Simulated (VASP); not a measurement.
## MoS2: single point with LDA

MoS2:

```
CELL_PARAMETERS angstrom
1.59215 0.91923 6.48210
-1.59215 0.91923 6.48210
0.00000 -1.83846 6.48210
ATOMIC_POSITIONS crystal
Mo 0.00023 0.00023 0.00023
S 0.58794 0.58794 0.58794
S 0.74583 0.74583 0.74583
```

```json
{
  "Program": "VASP 6.6.1",
  "Task": "single point",
  "Functional": "LDA",
  "Potentials or basis": "VASP PAW LDA potentials, release 64 (Mo_sv, S)",
  "Cutoff": "500 eV",
  "k mesh": "12 × 12 × 12",
  "Occupations": "gaussian, width 0.02 eV",
  "Spin": "no spin polarisation"
}
```

- Pressure: -4.0 GPa
- Largest force: 0.016 eV/Å
- Band gap on the k mesh: 0.95 eV (least direct gap 1.63 eV)

Forces in eV/Å, atoms in the order of the input:
```
Mo   0.000  0.000  0.000
S    0.000  0.000 -0.016
S    0.000  0.000  0.016
```

Stress tensor (GPa, compression positive):
```
-5.27  0.00  0.00
 0.00 -5.27  0.00
 0.00  0.00 -1.52
```

Levels at points of the mesh, in eV from the valence-band top:
```tsv
k point	band 11	band 12	band 13	band 14	band 15	band 16
(0.00, 0.00, 0.00)	-2.24	-1.43	-0.94	2.13	2.13	2.51
(0.50, 0.00, 0.00)	-2.22	-1.61	-1.32	1.60	2.07	3.44
(0.50, 0.50, 0.00)	-2.60	-1.69	-1.19	1.58	2.16	3.09
(0.50, 0.50, 0.50)	-2.23	-2.23	0.00	2.17	2.17	2.45
```

Wall time 8 min on 1 thread of Intel(R) Xeon(R) Processor (Emerald Rapids), with other jobs on the host, peak memory 0.4 GiB.

Caveat: the cell stands under tension. A k mesh can miss the band edges.
